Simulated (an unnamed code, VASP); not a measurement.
# ScAlN2: VASP beside the unnamed code

```
Sc Al N
1.0
     2.66021    0.00000    0.00000
     0.00000    3.45716    0.00000
     0.00000    0.00000    6.14207
Sc Al N
1 1 2
Direct
  0.00000 0.00000 0.00000
  0.00000 0.50000 0.50000
  0.00000 0.00000 0.31834
  0.00000 0.00000 0.68166
```

Alike in both runs: task relaxation of cell and atoms; functional PBE; k mesh 6 × 6 × 4; occupations gaussian, width 0.1 eV; no spin polarisation.

|  | VASP | unnamed code |
| --- | --- | --- |
| version | VASP 6.6.1 | unnamed code |
| potentials or method | VASP PAW PBE potentials, release 64 (Sc_sv, Al, N), cutoff 600 eV | scalar-relativistic, plane waves, PAW |
| valence electrons in the cell | 24 | 24 |

VASP gave:

- gap on the k mesh at the Fermi level, each at its own relaxed structure (eV): none
- relaxed volume (Å³/atom): 17.20
- relaxed cell length with the largest relative difference (Å): 3.616

Which values does the unnamed code return?

gap on the k mesh at the Fermi level, each at its own relaxed structure (eV): none; relaxed volume (Å³/atom): 19.86; relaxed cell length with the largest relative difference (Å): 4.173.

A gap of «none» marks a metal or a gap that the smearing closes. One of these differences is far larger than is usual between the two programs; its cause wasn't traced.

The k mesh is coarse, so the values compare programs but aren't converged. Noted on VASP's run: the volume moved by over 15 %.

Time and hardware:

- unnamed code: 144 s of wall time on 1 thread of an Intel Xeon at 2.5 GHz (Skylake/Cascade Lake), started by `dft run input.yaml --threads 1 --pin off --max-ram 2560MiB --backend cpu --events-out ev --progress --plain --runs-dir out`.

Each run was timed once on a host shared with other jobs, which can slow it. The unnamed code's time covers its whole relaxation, of 20 steps. The unnamed code was a development build. These times show the scale of the cost.
